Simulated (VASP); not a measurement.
A run of VASP 6.6.1:

The input INCAR:

```
ALGO = Normal
DIPOL = 0.5 0.5 0.361
EDIFF = 1E-6
ENCUT = 400
GGA = PE
GGA_COMPAT = F
IDIPOL = 3
ISIF = 2
ISMEAR = 0
IVDW = 12
LASPH = T
LCHARG = F
LDIPOL = T
LREAL = F
LWAVE = F
NBANDS = 18
NELM = 120
NELMDL = -8
PREC = Accurate
SIGMA = 0.04
```

File KPOINTS:

```
k-points
0
Gamma
  12 12 1
```

The input POSCAR:

```
TaS2
1.0
    3.2912912911      0.0000000000      0.0000000000
   -1.6456456456      2.8503418694      0.0000000000
    0.0000000000      0.0000000000     25.9200000000
S Ta
2 1
Direct
    0.6666666667      0.3333333333      0.2999038160
    0.6666666667      0.3333333333      0.4212069505
    0.3333333333      0.6666666667      0.3606674603
```

Potentials or basis: VASP PAW PBE potentials, release 64 (S, Ta_pv).

Run with:

```console
$ cat potpaw_PBE.64/S/POTCAR potpaw_PBE.64/Ta_pv/POTCAR > POTCAR
$ mpirun -np 1 vasp_std > vasp.out
```

Hardware: 1 thread of Intel(R) Xeon(R) 6975P-C (Granite Rapids), with other jobs on the host.

Task: Estimate the wall time of this run.

Result: Wall time 42 s on 1 thread of Intel(R) Xeon(R) 6975P-C (Granite Rapids), on a shared host, peak memory 0.33 GiB. Counts: scf iterations 26, k points 19.
